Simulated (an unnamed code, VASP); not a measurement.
## Hg in VASP and in the unnamed code

INCAR

```
SYSTEM = Hg
PREC     = Accurate       ! precision mode
ENCUT    = 500            ! plane-wave cutoff, eV
EDIFF    = 1E-7           ! SCF threshold, eV
ISMEAR   = 0              ! smearing method
SIGMA    = 0.1            ! smearing width, eV
LREAL    = .FALSE.        ! projectors in reciprocal space
LASPH    = .TRUE.         ! aspherical terms in the spheres
NELM     = 120            ! most SCF steps
ALGO     = Normal         ! electronic algorithm
ISIF     = 3              ! what is computed and relaxed
LWAVE    = .FALSE.        ! write WAVECAR
LCHARG   = .FALSE.        ! write CHGCAR
GGA      = PE             ! functional
IBRION   = 2              ! ionic algorithm
NSW      = 90             ! ionic steps
EDIFFG   = -0.04          ! ionic threshold
GGA_COMPAT= .FALSE.      
NELMIN   = 4
```

KPOINTS

```
Automatic mesh
0
G
  4 4 4
  0 0 0
```

File POSCAR:

```
Hg
1.0
    5.2550612500      0.0000000000      0.0000000000
    0.0000000000      5.2550612500      0.0000000000
    0.0000000000      0.0000000000      5.2550612500
Hg
3
Direct
    0.5000000000      0.0000000000      0.0000000000
    0.0000000000      0.5000000000      0.0000000000
    0.0000000000      0.0000000000      0.5000000000
```

Input for the unnamed code:

```yaml
crystal:
  lattice:
    - [5.25506125, 0.0, 0.0]
    - [0.0, 5.25506125, 0.0]
    - [0.0, 0.0, 5.25506125]
  atoms:
    - { symbol: Hg, position: [0.5, 0.0, 0.0] }
    - { symbol: Hg, position: [0.0, 0.5, 0.0] }
    - { symbol: Hg, position: [0.0, 0.0, 0.5] }
basis:
  ecutwfc: 420
kpoints:
  mp_grid: { grid: [4, 4, 4] }
hamiltonian:
  xc: pbe
scf:
  occupations: { method: gaussian, width: 0.1 }
  lower_state_search: "off"
output:
  forces: true
  stress: true
  eigenvalues: true
relax:
  adjacent_minimum: "off"
  f_tol: 0.04
  max_steps: 70
  cell: { stress_tol: 0.4 }
```

Alike in both runs: task relaxation of cell and atoms; functional PBE; k mesh 4 × 4 × 4; occupations gaussian, width 0.1 eV; no spin polarisation.

```csv
,VASP,unnamed code
version,VASP 6.6.1,unnamed code
potentials or method,"VASP PAW PBE potentials, release 64 (Hg_sv_GW), cutoff 500 eV","scalar-relativistic, plane waves, PAW"
valence electrons in the cell,60,60
```

|  | VASP | unnamed code | unnamed code less VASP |
| --- | --- | --- | --- |
| gap on the k mesh at the Fermi level, each at its own relaxed structure (eV) | none | none | - |
| relaxed volume (Å³/atom) | 30.16 | 37.99 | +7.827 |
| relaxed cell length with the largest relative difference (Å) | 4.489 | 4.848 | +0.3589 |

A gap of «none» marks a metal or a gap that the smearing closes. One of these differences is far larger than is usual between the two programs; its cause wasn't traced.

Spin-orbit coupling is off throughout. Noted on VASP's run: the volume moved by over 15 %.

How long it took:

- unnamed code: 15 s of wall time on 1 thread of an Arm Neoverse V1, started by `dft run input.yaml --threads 1 --pin off --max-ram 2560MiB --backend cpu --events-out ev --progress --plain --runs-dir out`.

Each time is that of a single run on a host shared with other jobs, which can slow it. The unnamed code's time covers its whole relaxation, of 6 steps. The unnamed code was a development build.
